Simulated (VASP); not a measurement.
Crystal: Ni.

```
Ni
1.0
    -1.40092    1.40092    1.40092
     1.40092   -1.40092    1.40092
     1.40092    1.40092   -1.40092
Ni
1
Direct
  0.00000 0.00000 0.00000
```

This isn't the form of Ni at room conditions, which is fcc.

Base run:

```yaml
Program: VASP 6.6.1
Functional: PBE
Potentials_or_basis: VASP PAW PBE potentials, release 64 (Ni)
Cutoff: 520 eV
k_mesh: 18 × 18 × 18
Occupations: fermi-dirac, width 0.08 eV
Spin: collinear spin, ferromagnetic start
Starting_moments: "[1.5] μB"
```

Its results: pressure -0.1 GPa; net moment 0.55 μB per cell; site moments Ni +0.56 μB.

Question: The run is repeated on the same cell with these changes: occupations from fermi-dirac, width 0.08 eV to fermi-dirac, width 0.15 eV. What comes out?

Answer: Pressure 0.4 GPa; net moment 0.47 μB per cell; site moments Ni +0.48 μB.

Run times: two timed runs behind this (PBE single point) needed 56 s of wall time each, on one MPI rank of AMD EPYC 7R13 (Zen 3). Launch command: `mpirun -np 1 vasp_std > vasp.out`. The hosts were shared with other jobs.
